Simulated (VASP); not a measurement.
# Be7Te (P1) in VASP: notebook

Be7Te is run at these levels: PBE; tasks: single point.

Program: VASP 6.6.1. These are calculated values, not measurements. Logs are shortened: lines on timing, memory, paths and dates and some standing lists are left out, and cuts for length are marked.

## 1. The cell of the first run

The typed cell holds 8 atoms: a = 3.775 Å, b = 4.355 Å, c = 5.918 Å, α = 101.60°, β = 97.89°, γ = 90.42°.

The cell was generated, and may not be a known phase.

## 2. Single point, PBE

Contents of INCAR:

```
PREC     = Accurate       # precision mode
ENCUT    = 520            # plane-wave cutoff, eV
EDIFF    = 1E-7           # SCF threshold, eV
ISMEAR   = 0              # smearing method
SIGMA    = 0.1            # smearing width, eV
LREAL    = False          # projectors in reciprocal space
LASPH    = True           # aspherical terms in the spheres
NELM     = 80             # most SCF steps
ALGO     = Fast           # electronic algorithm
ISIF     = 2              # what is computed and relaxed
LWAVE    = False          # write WAVECAR
LCHARG   = False          # write CHGCAR
GGA      = PE             # functional
NBANDS   = 20             # bands
```

Contents of KPOINTS:

```
regular mesh
0
Gamma
  8 8 6
```

Contents of POSCAR:

```
Be7Te
1.0
    3.7747825972      0.0066750810     -0.0166009776
   -0.0397517829      4.3547951088      0.0407802299
   -0.7846656445     -1.2505459005      5.7306259599
Be Te
7 1
Direct
    0.4302425456      0.1510937538      0.0387865745
    0.3837263186      0.8225861350      0.6794288314
    0.3112014586      0.4714237624      0.3687563143
    0.3100165982      0.9844897823      0.3641599655
    0.4821501749      0.3068062551      0.7077506704
    0.8015528146      0.2350976004      0.3901415774
    0.8163186455      0.7461896514      0.4252421376
    0.0407561143      0.6131562895      0.9468073188
```

Potentials or basis: VASP PAW PBE potentials, release 64 (Be, Te).

Launch:

```
$ cat potpaw_PBE.64/Be/POTCAR potpaw_PBE.64/Te/POTCAR > POTCAR
$ mpirun -np 1 vasp_std > vasp.out
```

OUTCAR:

```text
PREC = Accurate
   ENCUT = 520
   EDIFF = 1E-7
   ISMEAR = 0
   LREAL = False
   LASPH = True
   NELM = 80
   ISIF = 2
   GGA = PE

 ion  position               nearest neighbor table
   1  0.430  0.151  0.039-   5 2.23   3 2.26   4 2.29   2 2.30   6 2.30   8 2.60   8 2.68
   2  0.384  0.823  0.679-   5 2.11   4 2.11   3 2.13   1 2.30   5 2.31   7 2.35   8 2.48   8 3.00

   3  0.311  0.471  0.369-   4 2.12   6 2.13   2 2.13   7 2.19   6 2.21   4 2.24   7 2.25   1 2.26
                             5 2.28   8 2.75
   4  0.310  0.984  0.364-   2 2.11   3 2.12   6 2.12   7 2.20   6 2.22   7 2.23   5 2.24   3 2.24
                             1 2.29   8 2.73
   5  0.482  0.307  0.708-   2 2.11   1 2.23   4 2.24   3 2.28   2 2.31   6 2.34   8 2.55   8 2.57

   6  0.802  0.235  0.390-   4 2.12   3 2.13   7 2.18   7 2.19   3 2.21   4 2.22   1 2.30   5 2.34

   7  0.816  0.746  0.425-   6 2.18   3 2.19   6 2.19   4 2.20   4 2.23   3 2.25   2 2.35   8 3.01

   8  0.041  0.613  0.947-   2 2.48   5 2.55   5 2.57   1 2.60   1 2.68   4 2.73   3 2.75   2 3.00
                             7 3.01

  LATTYP: Found a triclinic cell.
 ALAT       =     6.6049342653
 B/A-ratio  =     0.6593808950
 C/A-ratio  =     0.5715159079
 COS(alpha) =     0.0074004110
 COS(beta)  =     0.1278287429
 COS(gamma) =     0.4792704855

  Lattice vectors:

 A1 = (  -0.8244174274,   3.1042492083,   5.7714061898)
 A2 = (  -0.0397517829,   4.3547951088,   0.0407802299)
 A3 = (  -3.7747825972,  -0.0066750810,   0.0166009776)

Analysis of symmetry for initial positions (statically):
=====================================================================
 Subroutine PRICEL returns:
 Original cell was already a primitive cell.

 Routine SETGRP: Setting up the symmetry group for a
 triclinic supercell.

 Subroutine GETGRP returns: Found  1 space group operations
 (whereof  1 operations were pure point group operations)
 out of a pool of  2 trial point group operations.

The static configuration has the point symmetry C_1 .

Analysis of symmetry for dynamics (positions and initial velocities):
=====================================================================
 Subroutine PRICEL returns:
 Original cell was already a primitive cell.

 Routine SETGRP: Setting up the symmetry group for a
 triclinic supercell.

 Subroutine GETGRP returns: Found  1 space group operations
 (whereof  1 operations were pure point group operations)
 out of a pool of  2 trial point group operations.

The dynamic configuration has the point symmetry C_1 .

 Subroutine INISYM returns: Found  1 space group operations
 (whereof  1 operations are pure point group operations),
 and found     1 'primitive' translations

----------------------------------------------------------------------------------------

                                     Primitive cell

  volume of cell :      94.3386

  direct lattice vectors                    reciprocal lattice vectors
     3.774782597  0.006675081 -0.016600978     0.265073862  0.002075542  0.036748152
    -0.039751783  4.354795109  0.040780230    -0.000185418  0.229162176  0.049982730
    -0.784665644 -1.250545900  5.730625960     0.000769209 -0.001624749  0.174251775

  length of vectors
     3.774825003  4.355167468  5.917739359     0.267617053  0.234549804  0.174261048

  position of ions in fractional coordinates (direct lattice)
     0.430242546  0.151093754  0.038786575
     0.383726319  0.822586135  0.679428831
     0.311201459  0.471423762  0.368756314
     0.310016598  0.984489782  0.364159966
     0.482150175  0.306806255  0.707750670
     0.801552815  0.235097600  0.390141577
     0.816318645  0.746189651  0.425242138
     0.040756114  0.613156289  0.946807319

  ion indices of the primitive-cell ions
   primitive index   ion index
                 1           1
                 2           2
                 3           3
                 4           4
                 5           5
                 6           6
                 7           7
                 8           8

----------------------------------------------------------------------------------------

 KPOINTS: regular mesh

Automatic generation of k-mesh.
 Grid dimensions read from file:
 generate k-points for:    8    8    6

 Generating k-lattice:

  Cartesian coordinates                     Fractional coordinates (reciprocal lattice)
     0.033134233  0.000259443  0.004593519     0.125000000 -0.000000000  0.000000000
    -0.000023177  0.028645272  0.006247841    -0.000000000  0.125000000  0.000000000
     0.000128201 -0.000270792  0.029041963     0.000000000  0.000000000  0.166666667

  Length of vectors
     0.033452132  0.029318725  0.029043508

  Shift w.r.t. Gamma in fractional coordinates (k-lattice)
     0.000000000  0.000000000  0.000000000

 Subroutine IBZKPT returns following result:
 ===========================================

 Found    196 irreducible k-points:

 Following reciprocal coordinates:
[... 37 lines left out ...]
   POTIM  = 0.5000    time-step for ionic-motion
   TEBEG  =    0.0;   TEEND  =   0.0 temperature during run
   PSTRESS=    0.0 pullay stress
   NELECT =      20.0000    total number of electrons
   NUPDOWN=      -1.0000    fix difference up-down
   EMIN   =  10.00;   EMAX   =-10.00  energy-range for DOS
   EFERMI =   0.00;   METHOD = LEGACY
   ISMEAR =     0;   SIGMA  =   0.10  broadening in eV -4-tet -1-fermi 0-gaus
   EFERMI_NEDOS =   21; number of points for ismear=-14 and -15
   IALGO  =     68    algorithm
   IMIX   =      4    mixing-type and parameters
     AMIX     =   0.40;   BMIX     =  1.00
     AMIX_MAG =   1.60;   BMIX_MAG =  1.00
  volume/ion in A,a.u.               =      11.79        79.58
  Fermi-wavevector in a.u.,A,eV,Ry     =   0.976161  1.844678 12.964873  0.952891
  Thomas-Fermi vector in A             =   2.106758
   LORBIT       =      0    0 simple, 1 ext, 2 COOP (PROOUT), +10 PAW based schemes
   GGA     = PE    functional components
   LHFCALC =     F    Hartree Fock is set to
   AEXX    =    0.0000 exact exchange contribution
   IVDW    =     0    specifies the selected vdW correction
   LEPSILON=     F    determine dielectric tensor
   LRPA    =     F    only Hartree local field effects (RPA)
 non-spin polarized calculation
 RMM-DIIS sequential band-by-band and
 Gauss-broadening in eV      SIGMA  =   0.10
  energy-cutoff  :      520.00
  volume of cell :       94.34
 maximum number of plane-waves:      2564
   NGX = 15   NGY = 17   NGZ = 21

 number of electron      20.0000000 magnetization

 Free energy of the ion-electron system (eV)
  ---------------------------------------------------
  ext. energy  EPLUGINS =         0.00000000
  ---------------------------------------------------
  free energy    TOTEN  =       -26.84687213 eV

  energy without entropy =      -26.83814032  energy(sigma->0) =      -26.84250622

 E-fermi :   6.4255     XC(G=0):  -9.9681

 val. band max:        6.4237549735   @ k =   0.2500   0.2500   0.1667
 cond. band min:       6.4291511621   @ k =   0.3750  -0.3750   0.1667
 fundamental gap:      0.0053961886
 Fermi energy:         6.4254981515

 k-point     1 :       0.0000    0.0000    0.0000
  band No.  band energies     occupation
      1      -7.0662      2.00000
      2      -1.7033      2.00000
      3      -0.6103      2.00000
      4       1.7436      2.00000
      5       2.3902      2.00000
      6       2.7869      2.00000
[... 12 lines left out ...]
     19      12.5621      0.00000
     20      12.7322      0.00000

 k-point     2 :       0.1250   -0.0000    0.0000
  band No.  band energies     occupation
      1      -6.9574      2.00000
      2      -1.6437      2.00000
      3      -0.4506      2.00000
      4       1.7295      2.00000
      5       2.0083      2.00000
      6       2.7040      2.00000
[... 12 lines left out ...]
     19      12.3924      0.00000
     20      12.6975      0.00000
[... 465 lines left out ...]
      3      -0.5584      2.00000
      4       0.2981      2.00000
      5       1.4768      2.00000
      6       2.5408      2.00000
[... 12 lines left out ...]
     19      12.4763      0.00000
     20      13.3195      0.00000

 k-point    24 :       0.2500    0.3750    0.0000
  band No.  band energies     occupation
      1      -6.3271      2.00000
      2      -1.4624      2.00000
      3      -0.3630      2.00000
      4       0.5397      2.00000
      5       1.2466      2.00000
      6       1.8166      2.00000
[... 12 lines left out ...]
     19      13.0646      0.00000
     20      13.5802      0.00000

 [... further k-points ...]

------------------------ aborting loop because EDIFF is reached ----------------------------------------

  FORCE on cell =-STRESS in cart. coord.  units (eV):
  Direction    XX          YY          ZZ          XY          YZ          ZX
  --------------------------------------------------------------------------------------
  -------------------------------------------------------------------------------------
  Total        0.0791364      0.0870382      0.0520891     -0.0047165      0.0016348     -0.0073003
  in kB        1.3439943      1.4781925      0.8846430     -0.0801018      0.0277643     -0.1239830
  external PRESSURE =       1.2356099 kB  Pullay stress =       0.0000000 kB

 VOLUME and BASIS-vectors are now :
 -----------------------------------------------------------------------------
  energy-cutoff  :      520.00
  volume of cell :       94.34
      direct lattice vectors                 reciprocal lattice vectors
     3.774782597  0.006675081 -0.016600978     0.265073862  0.002075542  0.036748152
    -0.039751783  4.354795109  0.040780230    -0.000185418  0.229162176  0.049982730
    -0.784665644 -1.250545900  5.730625960     0.000769209 -0.001624749  0.174251775

 POSITION                                       TOTAL-FORCE (eV/Angst)
 -----------------------------------------------------------------------------------
      1.58763      0.61235      0.22129         0.003990     -0.003460      0.007000
      0.88266      2.73510      3.92073         0.008657      0.000254     -0.003693
      0.86663      1.59388      2.12726        -0.005800      0.003296     -0.001835
      0.84537      3.83392      2.12187        -0.003581     -0.001912     -0.005762
      1.25247      0.45422      4.06036         0.009422     -0.000217     -0.006577
      2.71021      0.54126      2.23204         0.006239     -0.001749      0.002806
      2.71809      2.72317      2.45378         0.003158      0.000136      0.001299
     -0.61346      1.48642      5.45013        -0.022085      0.003651      0.006763
 -----------------------------------------------------------------------------------
    total drift:                               -0.000072     -0.000059     -0.000126

  FREE ENERGIE OF THE ION-ELECTRON SYSTEM (eV)
  ---------------------------------------------------
  free  energy   TOTEN  =       -26.8468721298 eV

  energy  without entropy=      -26.8381403180  energy(sigma->0) =      -26.84250622
```

It took 5.8 min on 1 thread of Intel Xeon Platinum 8488C (Sapphire Rapids), shared host; peak memory 0.43 GiB.

What came out:

| Quantity | Value |
| --- | --- |
| Free energy | -26.8469 eV |
| Pressure | 0.1 GPa |
| Largest force | 0.023 eV/Å |
| Band gap on the k mesh | zero (bands 10 and 11 overlap by 2.02 eV) |

Forces on the atoms (eV/Å):
```
Be   0.004 -0.003  0.007
Be   0.009  0.000 -0.004
Be  -0.006  0.003 -0.002
Be  -0.004 -0.002 -0.006
Be   0.009  0.000 -0.007
Be   0.006 -0.002  0.003
Be   0.003  0.000  0.001
Te  -0.022  0.004  0.007
```

Caveat: spin-orbit coupling is left out, which moves the levels of the heavy elements.

## 3. Single point, PBE

This run uses another cell than the first one, of 11.74 Å³/atom.

Contents of INCAR:

```
SYSTEM = Be7Te
PREC     = Accurate       ! precision mode
ENCUT    = 600            ! plane-wave cutoff, eV
EDIFF    = 1E-6           ! SCF threshold, eV
ISMEAR   = 0              ! smearing method
SIGMA    = 0.1            ! smearing width, eV
LREAL    = .False.        ! projectors in reciprocal space
LASPH    = .True.         ! aspherical terms in the spheres
NELM     = 120            ! most SCF steps
ALGO     = Normal         ! electronic algorithm
ISIF     = 2              ! what is computed and relaxed
LWAVE    = .False.        ! write WAVECAR
LCHARG   = .False.        ! write CHGCAR
GGA      = PE             ! functional
NBANDS   = 20             ! bands
GGA_COMPAT= .False.
```

Contents of KPOINTS:

```
Automatic mesh
0
Gamma
  4 4 4
  0 0 0
```

Contents of POSCAR:

```
Be7Te
1.0
    4.0059996793      0.0000000000      0.0000000000
   -0.1905894147      4.1448442876      0.0000000000
   -1.2505257778     -1.2437400541      5.6544805049
Be Te
7 1
Direct
    0.5142669514      0.1248368454      0.0379196197
    0.3029365264      0.7823541232      0.6590101669
    0.3879929050      0.4387124671      0.3480847944
    0.1880003355      0.9422639207      0.3451642235
    0.4911558455      0.2744101777      0.6740048200
    0.8857381717      0.3425082682      0.4096323805
    0.7324003443      0.8632520072      0.4906557763
    0.0734735902      0.5625054205      0.9566016086
```

Potentials or basis: VASP PAW PBE potentials, release 64 (Be, Te).

Launch:

```
$ cat potpaw_PBE.64/Be/POTCAR potpaw_PBE.64/Te/POTCAR > POTCAR
$ mpirun -np 1 vasp_std > vasp.out
```

Run time: 71 s. Hardware: 1 thread of Intel Xeon (Emerald Rapids), shared host; peak memory 0.26 GiB.

The run converged. Its results:

```
Free energy            : -26.4760 eV
Pressure               : 0.2 GPa
Largest force          : 0.250 eV/Å
Band gap on the k mesh : zero (bands 10 and 11 overlap by 0.97 eV)
```

Forces in eV/Å, atoms in the order of the input:
```
Be  -0.110 -0.035 -0.016
Be   0.030 -0.147 -0.020
Be  -0.172  0.024  0.013
Be   0.094  0.204 -0.110
Be  -0.071  0.033  0.140
Be   0.166  0.027  0.169
Be   0.102 -0.122  0.002
Te  -0.040  0.015 -0.179
```

Stress tensor (GPa, compression positive):
```
 0.73 -0.25  0.69
-0.25  0.10 -0.10
 0.69 -0.10 -0.25
```

Levels at points of the mesh, in eV from the Fermi level:
```
           k point  band 6  band 7  band 8  band 9  band 10  band 11  band 12  band 13  band 14  band 15
(0.00, 0.00, 0.00)   -3.27   -3.06   -2.78   -1.68    -1.10     0.76     2.28     2.78     3.59     4.15
(0.50, 0.00, 0.00)   -3.20   -2.86   -2.28   -2.00    -1.02     0.66     1.55     1.95     2.41     3.29
(0.00, 0.50, 0.00)   -3.56   -2.99   -1.81   -1.66     0.06     0.62     1.76     2.11     3.24     3.83
(0.50, 0.50, 0.00)   -5.14   -4.04   -3.89   -2.76    -1.83    -0.52     1.17     3.71     4.90     6.30
(0.00, 0.00, 0.50)   -3.77   -2.78   -2.10   -1.74    -1.13     0.34     1.46     2.09     2.33     3.04
(0.50, 0.00, 0.50)   -2.89   -2.59   -1.82   -1.41    -1.06     0.69     1.09     1.63     2.33     2.79
(0.00, 0.50, 0.50)   -2.99   -2.28   -2.03   -1.15     0.17     0.43     1.33     1.52     2.09     3.23
(0.50, 0.50, 0.50)   -5.57   -4.56   -3.25   -2.60    -0.72     0.25     1.69     2.52     3.19     5.73
```

Caveat: the k points lie up to 0.40 Å⁻¹ apart, too coarse for converged energies and pressures of a metal; spin-orbit coupling is left out, which moves the levels of the heavy elements.

## 4. Single point, PBE

This run uses another cell than the first one, of 11.83 Å³/atom.

Contents of INCAR:

```
SYSTEM = Be7Te
PREC     = Accurate       ! precision mode
ENCUT    = 600            ! plane-wave cutoff, eV
EDIFF    = 1E-6           ! SCF threshold, eV
ISMEAR   = 0              ! smearing method
SIGMA    = 0.1            ! smearing width, eV
LREAL    = .FALSE.        ! projectors in reciprocal space
LASPH    = .TRUE.         ! aspherical terms in the spheres
NELM     = 120            ! most SCF steps
ALGO     = Normal         ! electronic algorithm
ISIF     = 2              ! what is computed and relaxed
LWAVE    = .FALSE.        ! write WAVECAR
LCHARG   = .FALSE.        ! write CHGCAR
GGA      = PE             ! functional
NBANDS   = 20             ! bands
GGA_COMPAT= .FALSE.
```

Contents of KPOINTS:

```
regular mesh
0
G
  4 4 4
  0 0 0
```

Contents of POSCAR:

```
Be7Te
1.0
    3.8118310902      0.0615456303      0.1596631702
   -0.1176729007      4.3276106363     -0.0020542629
   -0.9836564745     -1.3111131843      5.6909086723
Be Te
7 1
Direct
    0.4280144505      0.1503974090      0.0353557173
    0.3770966206      0.8185768852      0.6792740584
    0.3093472611      0.4706055160      0.3666011462
    0.3063084044      0.9825630559      0.3608637965
    0.4962348650      0.3053166890      0.7083344253
    0.7978714148      0.2383157842      0.3850788893
    0.8117570126      0.7563539768      0.4354996892
    0.0493346411      0.6087139138      0.9500656677
```

Launch:

```
$ cat potpaw_PBE.64/Be/POTCAR potpaw_PBE.64/Te/POTCAR > POTCAR
$ mpirun -np 1 vasp_std > vasp.out
```

Run time: 1.7 min. Hardware: 1 thread of Intel Xeon 8481C, shared host; peak memory 0.26 GiB.

Results (log left out):

- Free energy: -26.8315 eV
- Pressure: -0.1 GPa
- Largest force: 0.042 eV/Å
- Band gap on the k mesh: zero (bands 10 and 11 overlap by 1.43 eV)

Forces on the atoms (eV/Å):
```
Be   0.000  0.000  0.029
Be   0.001  0.025  0.007
Be   0.005  0.025 -0.025
Be  -0.023  0.007  0.010
Be   0.013 -0.001 -0.016
Be  -0.009 -0.035 -0.012
Be   0.029 -0.031  0.003
Te  -0.016  0.009  0.005
```

Stress tensor (GPa, compression positive):
```
-0.23 -0.04  0.03
-0.04 -0.07 -0.04
 0.03 -0.04 -0.02
```

Levels at points of the mesh, in eV from the Fermi level:
| k point | band 6 | band 7 | band 8 | band 9 | band 10 | band 11 | band 12 | band 13 | band 14 | band 15 |
| --- | --- | --- | --- | --- | --- | --- | --- | --- | --- | --- |
| (0.00, 0.00, 0.00) | -3.69 | -3.15 | -2.67 | -1.72 | 0.10 | 0.80 | 1.97 | 2.35 | 3.34 | 3.88 |
| (0.50, 0.00, 0.00) | -3.71 | -3.52 | -2.85 | -2.50 | -1.93 | 0.49 | 0.86 | 1.77 | 2.22 | 3.58 |
| (0.00, 0.50, 0.00) | -3.90 | -2.63 | -1.27 | -0.84 | 0.57 | 1.10 | 1.39 | 1.87 | 2.82 | 3.59 |
| (0.50, 0.50, 0.00) | -4.95 | -4.21 | -3.51 | -3.05 | -2.42 | -0.86 | 0.24 | 3.95 | 4.45 | 6.14 |
| (0.00, 0.00, 0.50) | -3.35 | -3.06 | -2.39 | -1.96 | -0.91 | 0.42 | 1.02 | 1.83 | 2.36 | 3.85 |
| (0.50, 0.00, 0.50) | -3.51 | -2.93 | -2.52 | -1.89 | -0.97 | 0.19 | 0.78 | 1.30 | 2.05 | 2.55 |
| (0.00, 0.50, 0.50) | -2.68 | -2.54 | -0.99 | -0.73 | -0.31 | 0.32 | 1.56 | 1.79 | 2.01 | 2.14 |
| (0.50, 0.50, 0.50) | -5.60 | -4.87 | -3.67 | -2.18 | -1.47 | 0.55 | 1.77 | 2.17 | 2.64 | 4.69 |

Caveat: the k points lie up to 0.42 Å⁻¹ apart, too coarse for converged energies and pressures of a metal; spin-orbit coupling is left out, which moves the levels of the heavy elements.

## 5. Summary

```tsv
cell	k mesh	cutoff (eV)	gap on the mesh (eV)	pressure (GPa)	largest force (eV/Å)
a = 3.775, b = 4.355, c = 5.918 Å, angles 101.6, 97.9, 90.4°, 8 atoms, atomic positions A	8 × 8 × 6	520	none	0.1	0.02
a = 4.006, b = 4.149, c = 5.923 Å, angles 101.5, 102.2, 92.6°, 8 atoms, atomic positions B	4 × 4 × 4	600	none	0.2	0.25
a = 3.816, b = 4.329, c = 5.922 Å, angles 102.5, 97.4, 90.6°, 8 atoms, atomic positions C	4 × 4 × 4	600	none	-0.1	0.04
```

Alike in all rows: task single point; level PBE; potentials or basis VASP PAW PBE potentials, release 64 (Be, Te); no spin polarisation; smearing gaussian 0.1 eV.

Caveats: some runs use coarse meshes; spin-orbit coupling is left out, which moves the levels of the heavy elements.

Total energies depend on the potentials used, so only differences within one code and one set of settings carry meaning.

The gap in the log of VASP goes by the Fermi energy; the results here count the filled bands.